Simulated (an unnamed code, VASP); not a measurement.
**CrO2 in VASP and in the unnamed code**

```
Cr O
1.0
     4.44360    0.00000    0.00000
     0.00000    4.44360    0.00000
     0.00000    0.00000    2.92134
Cr O
2 4
Direct
  0.00000 0.00000 0.00000
  0.50000 0.50000 0.50000
  0.30355 0.30355 0.00000
  0.19645 0.80355 0.50000
  0.69645 0.69645 0.00000
  0.80355 0.19645 0.50000
```

Alike in both runs: functional PBE; k mesh 8 × 8 × 12; occupations gaussian, width 0.1 eV; collinear spin.

The unnamed code relaxed the structure, and its values are those at the end. VASP's run is a single point on that final structure, the one shown.

|  | VASP | unnamed code |
| --- | --- | --- |
| version | VASP 6.6.1 | unnamed code |
| potentials or method | VASP PAW PBE potentials, release 64 (Cr_pv, O), cutoff 520 eV | scalar-relativistic, all-electron LAPW |

|  | VASP | unnamed code | unnamed code less VASP |
| --- | --- | --- | --- |
| gap on the k mesh at the Fermi level (eV) | none | none | - |
| pressure (GPa) | 0.7 | 0.0 | -0.67 |
| rms of the force components (eV/Å) | 0.008 | 0.000 | -0.0073 |
| net moment per atom (μB) | 0.67 | 0.67 | 0.000 |
| size of the moment on the site where the two differ most (μB) | 2.10 | 1.92 | -0.187 |

Site moments also hang on the region over which each program counts them. A gap of «none» marks a metal or a gap that the smearing closes. The unnamed code ran all-electron here, and VASP with PAW potentials.

Run times:

- unnamed code: 13 min of wall time on 2 threads of an Arm Neoverse V2, started by `dft run input.yaml --threads 2 --pin off --max-ram 5120MiB --backend cpu --events-out ev --progress --plain --runs-dir out`.

Each run was timed once on a host shared with other jobs, which can slow it. The unnamed code's time covers its whole relaxation, of 5 steps. The unnamed code was a development build.
